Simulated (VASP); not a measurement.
The system is Fe.

```
Fe
1.0
    -1.43401    1.43401    1.43401
     1.43401   -1.43401    1.43401
     1.43401    1.43401   -1.43401
Fe
1
Direct
  0.00000 0.00000 0.00000
```

Base run:

- Program: VASP 6.6.1
- Functional: r2SCAN
- Potentials or basis: VASP PAW PBE potentials, release 64 (Fe)
- Cutoff: 660 eV
- k mesh: 12 × 12 × 12
- Occupations: fermi-dirac, width 0.1 eV
- Spin: no spin polarisation

Its results: band gap on the k mesh zero (bands 4 and 5 overlap by 1.80 eV); pressure -30.4 GPa.

**Question.** The run is repeated on the same cell with these changes: occupations from fermi-dirac, width 0.1 eV to fermi-dirac, width 0.0005 eV. What comes out?

**Answer.** Band gap on the k mesh zero (bands 4 and 5 overlap by 1.79 eV); pressure -31.6 GPa.

Caveats: the cell stands under tension; the PAW data sets were made with another functional, which shifts forces and pressure a little; the run has no spin polarisation.

Of two timed runs behind this (r2SCAN single point), the shorter took 27 s of wall time and the longer 40 s, on one MPI rank of Intel Xeon (Emerald Rapids). Launch command: `mpirun -np 1 vasp_std > vasp.out`. The hosts were shared, so the times are rough.
